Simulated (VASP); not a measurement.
# CoH3 (P1) in VASP: single point with PBE

Aim: the single point of CoH3 with PBE.

Program: VASP 6.6.1. These are calculated values, not measurements. Logs are shortened: lines on timing, memory, paths and dates and some standing lists are left out, and cuts for length are marked.

## Step 1: The cell of the first run

The typed cell holds 16 atoms: a = 5.247 Å, b = 5.248 Å, c = 5.245 Å, α = 109.45°, β = 109.32°, γ = 109.51°.

## Step 2: Single point, PBE

The input, INCAR:

```
SYSTEM = CoH3
PREC = Accurate
ENCUT = 600
EDIFF = 1E-6
ISMEAR = -1
SIGMA = 0.1
LREAL = .False.
LASPH = .True.
NELM = 120
ALGO = Normal
ISIF = 2
LWAVE = .False.
LCHARG = .True.
GGA = PE
LELF = .True.
LVHAR = .True.
NBANDS = 38
GGA_COMPAT = .False.
```

The input, KPOINTS:

```
Automatic mesh
0
Gamma
  4 4 4
  0.5 0.5 0
```

The input, POSCAR:

```
CoH3
1.0
   -3.0251320000      3.0353840000      3.0282100000
    3.0307840000     -3.0299260000      3.0284040000
    3.0289140000      3.0337070000     -3.0227520000
Co H
4 12
Direct
    0.5015550000      0.5031080000      0.5016970000
    0.0022840000      0.9995840000      0.4903790000
    0.5013110000      0.9986490000      0.0009520000
    0.0053480000      0.4997090000      0.9972940000
    0.5019850000      0.1500140000      0.3440610000
    0.8088370000      0.1480330000      0.6511790000
    0.5064120000      0.8541710000      0.6637320000
    0.1883750000      0.8448060000      0.3403930000
    0.3484540000      0.4964520000      0.1538650000
    0.6552090000      0.8093830000      0.1528130000
    0.6507020000      0.5056770000      0.8449560000
    0.3485300000      0.1938950000      0.8502750000
    0.1508760000      0.3355560000      0.4911330000
    0.1476390000      0.6494400000      0.8020610000
    0.8459850000      0.6571820000      0.5026980000
    0.8486310000      0.3414190000      0.1945160000
```

Potentials or basis: VASP PAW PBE potentials, release 64 (Co, H).

Command:

```
$ cat potpaw_PBE.64/Co/POTCAR potpaw_PBE.64/H/POTCAR > POTCAR
$ mpirun -np 1 vasp_std > vasp.out
```

OUTCAR:

```text
SYSTEM = CoH3
   PREC = Accurate
   ENCUT = 600
   EDIFF = 1E-6
   ISMEAR = -1
   LREAL = .False.
   LASPH = .True.
   NELM = 120
   ISIF = 2
   GGA = PE

 ion  position               nearest neighbor table
   1  0.502  0.503  0.502-  11 1.70  15 1.71   9 1.72  13 1.73   7 1.74   5 1.76   2 3.00   3 3.01
                             4 3.03   4 3.04   3 3.04   2 3.05
   2  0.002  1.000  0.490-  13 1.67   8 1.69  10 1.71   6 1.73  15 1.74  12 1.77   3 3.00   1 3.00
                             4 3.02   4 3.04   1 3.05   3 3.07
   3  0.501  0.999  0.001-   7 1.69  10 1.71   5 1.71  16 1.72  12 1.73  14 1.75   4 3.00   2 3.00
                             1 3.01   1 3.04   4 3.05   2 3.07
   4  0.005  0.500  0.997-  14 1.70   8 1.72   9 1.72   6 1.74  16 1.77  11 1.78   3 3.00   2 3.02
                             1 3.03   2 3.04   1 3.04   3 3.05
   5  0.502  0.150  0.344-   3 1.71   1 1.76
   6  0.809  0.148  0.651-   2 1.73   4 1.74
   7  0.506  0.854  0.664-   3 1.69   1 1.74
   8  0.188  0.845  0.340-   2 1.69   4 1.72
   9  0.348  0.496  0.154-   1 1.72   4 1.72
  10  0.655  0.809  0.153-   3 1.71   2 1.71
  11  0.651  0.506  0.845-   1 1.70   4 1.78
  12  0.349  0.194  0.850-   3 1.73   2 1.77
  13  0.151  0.336  0.491-   2 1.67   1 1.73
  14  0.148  0.649  0.802-   4 1.70   3 1.75
  15  0.846  0.657  0.503-   1 1.71   2 1.74
  16  0.849  0.341  0.195-   3 1.72   4 1.77

  LATTYP: Found a triclinic cell.
 ALAT       =     5.2454482968
 B/A-ratio  =     1.6318021265
 C/A-ratio  =     1.0024448913
 COS(alpha) =     0.0001893381
 COS(beta)  =     0.3350287760
 COS(gamma) =     0.8156749135

  Lattice vectors:

 A1 = (  -3.0289140000,  -3.0337070000,   3.0227520000)
 A2 = (  -6.0540460000,   0.0016770000,   6.0509620000)
 A3 = (  -3.0345660000,  -3.0391650000,  -3.0338620000)

Analysis of symmetry for initial positions (statically):
=====================================================================
 Subroutine PRICEL returns:
 Original cell was already a primitive cell.

 Routine SETGRP: Setting up the symmetry group for a
 triclinic supercell.

 Subroutine GETGRP returns: Found  1 space group operations
 (whereof  1 operations were pure point group operations)
 out of a pool of  2 trial point group operations.

The static configuration has the point symmetry C_1 .

Analysis of symmetry for dynamics (positions and initial velocities):
=====================================================================
 Subroutine PRICEL returns:
 Original cell was already a primitive cell.

[... 134 lines left out ...]
   NELM   =    120;   NELMIN=  2; NELMDL= -5     # of ELM steps
   EDIFF  = 0.1E-05   stopping-criterion for ELM
   LREAL  =      F    real-space projection
[... 7 lines left out ...]
   TEBEG  =    0.0;   TEEND  =   0.0 temperature during run
   PSTRESS=    0.0 pullay stress
   NELECT =      48.0000    total number of electrons
   NUPDOWN=      -1.0000    fix difference up-down
   EMIN   =  10.00;   EMAX   =-10.00  energy-range for DOS
   EFERMI =   0.00;   METHOD = LEGACY
   ISMEAR =    -1;   SIGMA  =   0.10  broadening in eV -4-tet -1-fermi 0-gaus
   EFERMI_NEDOS =   21; number of points for ismear=-14 and -15
   IALGO  =     38    algorithm
   IMIX   =      4    mixing-type and parameters
     AMIX     =   0.40;   BMIX     =  1.00
     AMIX_MAG =   1.60;   BMIX_MAG =  1.00
  volume/ion in A,a.u.               =       6.96        46.97
  Fermi-wavevector in a.u.,A,eV,Ry     =   1.236604  2.336843 20.805891  1.529190
  Thomas-Fermi vector in A             =   2.371206
   LORBIT       =      0    0 simple, 1 ext, 2 COOP (PROOUT), +10 PAW based schemes
   GGA     = PE    functional components
   LHFCALC =     F    Hartree Fock is set to
   AEXX    =    0.0000 exact exchange contribution
   IVDW    =     0    specifies the selected vdW correction
   LEPSILON=     F    determine dielectric tensor
   LRPA    =     F    only Hartree local field effects (RPA)
 non-spin polarized calculation
  energy-cutoff  :      600.00
  volume of cell :      111.37
 maximum number of plane-waves:      3734
 NGX is ok and might be reduce to    42

 number of electron      48.0000002 magnetization

 Free energy of the ion-electron system (eV)
  ---------------------------------------------------
  ext. energy  EPLUGINS =         0.00000000
  ---------------------------------------------------
  free energy    TOTEN  =       -61.85066343 eV

  energy without entropy =      -61.66081126  energy(sigma->0) =      -61.75573735

 E-fermi :   2.3751     XC(G=0): -10.3514

 val. band max:        2.3546117626   @ k =  -0.1250   0.1250   0.0000
 cond. band min:       2.3851364717   @ k =  -0.1250   0.1250   0.0000
 fundamental gap:      0.0305247091
 Fermi energy:         2.3750704274

 k-point     1 :       0.1250    0.1250    0.0000
  band No.  band energies     occupation
      1      -6.3808      2.00000
      2      -2.9017      2.00000
      3      -2.7591      2.00000
      4      -1.7408      2.00000
      5      -1.6342      2.00000
      6      -1.2250      2.00000
[... 925 lines left out ...]
     35      10.2687      0.00000
     36      10.4603      0.00000

 [... further k-points ...]

 [bands above 36 left out]

------------------------ aborting loop because EDIFF is reached ----------------------------------------

  FORCE on cell =-STRESS in cart. coord.  units (eV):
  Direction    XX          YY          ZZ          XY          YZ          ZX
  --------------------------------------------------------------------------------------
  -------------------------------------------------------------------------------------
  Total      -14.2986527    -14.4605541    -14.3046773      0.1243581     -0.3164880     -0.2350393
  in kB     -205.6989462   -208.0280433   -205.7856164      1.7890035     -4.5529641     -3.3812518
  external PRESSURE =    -206.5042020 kB  Pullay stress =       0.0000000 kB

 VOLUME and BASIS-vectors are now :
 -----------------------------------------------------------------------------
  energy-cutoff  :      600.00
  volume of cell :      111.37
      direct lattice vectors                 reciprocal lattice vectors
    -3.025132000  3.035384000  3.028210000    -0.000256579  0.164621129  0.164960644
     3.030784000 -3.029926000  3.028404000     0.164871025 -0.000251087  0.164955125
     3.028914000  3.033707000 -3.022752000     0.164922262  0.164666820 -0.000302296

 POSITION                                       TOTAL-FORCE (eV/Angst)
 -----------------------------------------------------------------------------------
      1.52714      1.52003      1.52592        -0.120938      0.084254     -0.055090
      4.50793     -1.53407      1.55177         0.244178      0.153566     -0.227855
      1.51304     -1.50127      4.53951         0.071136     -0.012137      0.079995
      4.51905      1.52765     -1.48506         0.040503     -0.116315     -0.127933
     -0.02178      2.11297      0.93441         0.159480     -0.589899      0.492964
     -0.02582      3.98209      0.92928         0.015664      0.604631      0.524144
[... 8 lines left out ...]
      0.95519      2.10171      3.03250         0.543134     -0.460902      0.018689
     -0.94328      2.13155      3.01581        -0.616887     -0.536848     -0.024270
 -----------------------------------------------------------------------------------
    total drift:                               -0.000036     -0.000189     -0.000111

  FREE ENERGIE OF THE ION-ELECTRON SYSTEM (eV)
  ---------------------------------------------------
  free  energy   TOTEN  =       -61.8506634349 eV

  energy  without entropy=      -61.6608112642  energy(sigma->0) =      -61.75573735
```

OSZICAR:

```text
N       E                     dE             d eps       ncg     rms          rms(c)
DAV:   1     0.320329605202E+03    0.32033E+03   -0.21926E+04  2432   0.151E+03
DAV:   2    -0.430307711756E+02   -0.36336E+03   -0.33962E+03  2432   0.321E+02
DAV:   3    -0.721595008513E+02   -0.29129E+02   -0.27103E+02  2762   0.111E+02
DAV:   4    -0.728872003999E+02   -0.72770E+00   -0.72441E+00  2768   0.170E+01
DAV:   5    -0.729017514699E+02   -0.14551E-01   -0.14549E-01  3120   0.202E+00    0.285E+01
DAV:   6    -0.849175104357E+02   -0.12016E+02   -0.12214E+02  2824   0.146E+02    0.458E+01
DAV:   7    -0.618867807998E+02    0.23031E+02   -0.57619E+01  2654   0.109E+02    0.588E+00
DAV:   8    -0.621882472760E+02   -0.30147E+00   -0.40812E+00  3476   0.208E+01    0.782E+00
DAV:   9    -0.619049962417E+02    0.28325E+00   -0.92273E-01  3138   0.144E+01    0.346E+00
DAV:  10    -0.620074475910E+02   -0.10245E+00   -0.52369E-01  3372   0.121E+01    0.544E+00
DAV:  11    -0.618501349715E+02    0.15731E+00   -0.42078E-01  3430   0.101E+01    0.126E+00
DAV:  12    -0.618858578667E+02   -0.35723E-01   -0.13448E-01  3590   0.592E+00    0.247E+00
DAV:  13    -0.618507169566E+02    0.35141E-01   -0.94216E-02  2982   0.514E+00    0.376E-01
DAV:  14    -0.618506675733E+02    0.49383E-04   -0.50142E-03  2552   0.542E-01    0.181E-01
DAV:  15    -0.618506390394E+02    0.28534E-04   -0.36430E-04  2782   0.129E-01    0.480E-02
DAV:  16    -0.618506583777E+02   -0.19338E-04   -0.64536E-05  2810   0.642E-02    0.147E-02
DAV:  17    -0.618506631713E+02   -0.47935E-05   -0.94125E-06  2600   0.231E-02    0.463E-03
DAV:  18    -0.618506634349E+02   -0.26365E-06   -0.11352E-06  1874   0.114E-02
   1 F= -.61850663E+02 E0= -.61755737E+02  d E =-.189852E+00
```

stdout:

```text
POSCAR found type information on POSCAR CoH
 POSCAR found :  2 types and      16 ions
 scaLAPACK will be used
 LDA part: xc-table for (Slater+PW92), standard interpolation
 POSCAR, INCAR and KPOINTS ok, starting setup
 FFT: planning ... GRIDC
 FFT: planning ... GRID_SOFT
 FFT: planning ... GRID
 WAVECAR not read
 entering main loop
```

Wall time 4.6 min (1 thread of Intel Xeon (Emerald Rapids), shared host); peak memory 0.33 GiB.

What came out:

```
Free energy            : -61.8507 eV
Pressure               : -20.7 GPa
Largest force          : 0.818 eV/Å
Band gap on the k mesh : zero (bands 24 and 25 overlap by 0.17 eV)
```

Forces in eV/Å, atoms in the order of the input:
```
Co  -0.121  0.084 -0.055
Co   0.244  0.154 -0.228
Co   0.071 -0.012  0.080
Co   0.041 -0.116 -0.128
H    0.159 -0.590  0.493
H    0.016  0.605  0.524
H   -0.127  0.524 -0.445
H   -0.144 -0.490 -0.392
H    0.465 -0.121 -0.544
H    0.403  0.036  0.524
H   -0.525  0.103  0.616
H   -0.528 -0.061 -0.605
H   -0.459  0.379  0.128
H    0.579  0.504  0.036
H    0.543 -0.461  0.019
H   -0.617 -0.537 -0.024
```

Stress tensor (GPa, compression positive):
```
-20.57   0.18  -0.34
  0.18 -20.80  -0.46
 -0.34  -0.46 -20.58
```

Caveat: the k points lie up to 0.37 Å⁻¹ apart; the run has no spin polarisation.

The gap in the log of VASP goes by the Fermi energy; the results here count the filled bands.